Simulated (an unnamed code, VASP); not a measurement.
Two plane-wave programs on Ta5AlB2

```
Ta Al B
1.0
     5.78032    0.00000    0.00000
     0.00000    5.78032    0.00000
     0.00000    0.00000    3.54680
Ta Al B
5 1 2
Direct
  0.25440 0.25440 0.79445
  0.74560 0.74560 0.79445
  0.74560 0.25440 0.79445
  0.25440 0.74560 0.79445
  0.00000 0.00000 0.29348
  0.50000 0.50000 0.29436
  0.50000 0.00000 0.29481
  0.00000 0.50000 0.29481
```

Alike in both runs: functional PBE; k mesh 3 × 3 × 4; occupations gaussian, width 0.2 eV; no spin polarisation.

The unnamed code relaxed the structure, and its values are those at the end. VASP's run is a single point on that final structure, the one shown.

|  | VASP | unnamed code |
| --- | --- | --- |
| version | VASP 6.6.1 | unnamed code |
| potentials or method | VASP PAW PBE potentials, release 64 (Ta_pv, Al, B) | scalar-relativistic, plane waves, PAW |
| plane-wave cutoff (eV) | 500 | 420 |
| valence electrons in the cell | 64 | 74 |

|  | VASP | unnamed code | unnamed code less VASP |
| --- | --- | --- | --- |
| gap on the k mesh at the Fermi level (eV) | none | none | - |
| pressure (GPa) | 0.5 | 0.3 | -0.18 |
| rms of the force components (eV/Å) | 0.026 | 0.028 | +0.0024 |

A gap of «none» marks a metal or a gap that the smearing closes. The functional is the same, so the differences come from potentials, cutoffs and numerics. VASP's potentials hold 64 valence electrons a cell and the unnamed code's 74, so a difference there can come from the potentials and not from the codes.

The k mesh is coarse, so the values compare programs but aren't converged. Neither program's run includes spin-orbit coupling.

Run times:

- unnamed code: 36 s of wall time on 1 thread of an Intel Xeon 6975P-C (Granite Rapids), started by `dft run input.yaml --threads 1 --pin off --max-ram 2560MiB --backend cpu --events-out ev --progress --plain --runs-dir out`.

Each time is that of a single run on a shared host, so it is rough. The unnamed code's time covers its whole relaxation, of 13 steps. The unnamed code was a development build.
